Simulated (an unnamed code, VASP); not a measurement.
# Ca2C: VASP beside the unnamed code

POSCAR

```
Ca2C
1.0
    0.0000000000      3.1911520045      3.1911520045
    3.1911520045      0.0000000000      3.1911520045
    3.1911520045      3.1911520045      0.0000000000
C Ca
1 2
Direct
    0.0000000000      0.0000000000      0.0000000000
    0.2500000000      0.2500000000      0.2500000000
    0.7500000000      0.7500000000      0.7500000000
```

Contents of INCAR.step1:

```
SYSTEM = Ca2C
PREC     = Accurate       ! precision mode
ENCUT    = 520            ! plane-wave cutoff, eV
ISMEAR   = 0              ! smearing method
SIGMA    = 0.01           ! smearing width, eV
LREAL    = .False.        ! projectors in reciprocal space
LASPH    = .True.         ! aspherical terms in the spheres
NELM     = 60             ! most SCF steps
NBANDS   = 19             ! bands
GGA      = PE             ! functional
ALGO     = Normal         ! electronic algorithm
EDIFF    = 1E-4           ! SCF threshold, eV
LWAVE    = .True.         ! write WAVECAR
LCHARG   = .False.        ! write CHGCAR
```

The input INCAR.step2:

```
SYSTEM = Ca2C
PREC     = Accurate       ! precision mode
ENCUT    = 520            ! plane-wave cutoff, eV
EDIFF    = 1E-7           ! SCF threshold, eV
ISMEAR   = 0              ! smearing method
SIGMA    = 0.01           ! smearing width, eV
LREAL    = .False.        ! projectors in reciprocal space
LASPH    = .True.         ! aspherical terms in the spheres
NELM     = 60             ! most SCF steps
ALGO     = Normal         ! electronic algorithm
ISIF     = 2              ! what is computed and relaxed
LWAVE    = .False.        ! write WAVECAR
LCHARG   = .False.        ! write CHGCAR
METAGGA  = R2SCAN         ! meta-GGA
LMIXTAU  = .True.       
NBANDS   = 19             ! bands
ISTART   = 1
```

KPOINTS

```
regular mesh
0
Gamma
  8 8 8
  0 0 0
```

Input for the unnamed code:

```yaml
crystal:
  lattice:
    - [0.0, 3.1911520045, 3.1911520045]
    - [3.1911520045, 0.0, 3.1911520045]
    - [3.1911520045, 3.1911520045, 0.0]
  atoms:
    - { symbol: C, position: [0.0, 0.0, 0.0] }
    - { symbol: Ca, position: [0.25, 0.25, 0.25] }
    - { symbol: Ca, position: [0.75, 0.75, 0.75] }
kpoints:
  mp_grid: { grid: [8, 8, 8] }
  band_path:
    path:
      - [0.0, 0.0, 0.0]
      - [0.5, 0.0, 0.5]
      - [0.625, 0.25, 0.625]
      - [0.375, 0.375, 0.75]
      - [0.5, 0.5, 0.5]
      - [0.5, 0.25, 0.75]
      - [0.0, 0.5, 0.5]
    npoints: 1
hamiltonian:
  xc: r2scan
scf:
  occupations: { method: fixed }
  n_extra_bands: 4
output:
  forces: true
  stress: true
  eigenvalues: true
```

Change from the starting cell: hydrostatic strain +2.0%.

Alike in both runs: task single point; functional r2SCAN; k mesh 8 × 8 × 8; no spin polarisation.

|  | VASP | unnamed code |
| --- | --- | --- |
| version | VASP 6.6.1 | unnamed code |
| potentials or method | VASP PAW PBE potentials, release 64 (C, Ca_sv) | plane waves, PAW |
| plane-wave cutoff (eV) | 520 | 500 |
| occupations | gaussian, width 0.01 eV | fixed |
| valence electrons in the cell | 24 | 24 |

```tsv
	VASP	unnamed code	unnamed code less VASP
gap on the k mesh at the Fermi level (eV)	0.47	0.48	+0.012
pressure (GPa)	-2.7	-3.1	-0.34
```

VASP's potentials were made for PBE, not for r2SCAN.

Time and hardware:

- unnamed code: 3.7 s of wall time on 2 threads of an Arm Neoverse V1, started by `dft run input.yaml --threads 2 --pin off --max-ram 2211MiB --backend cpu --events-out ev --progress --plain --runs-dir out`.

Each run was timed once on a shared host, so it is rough. A time includes anything else that the run computed. The unnamed code was a development build.
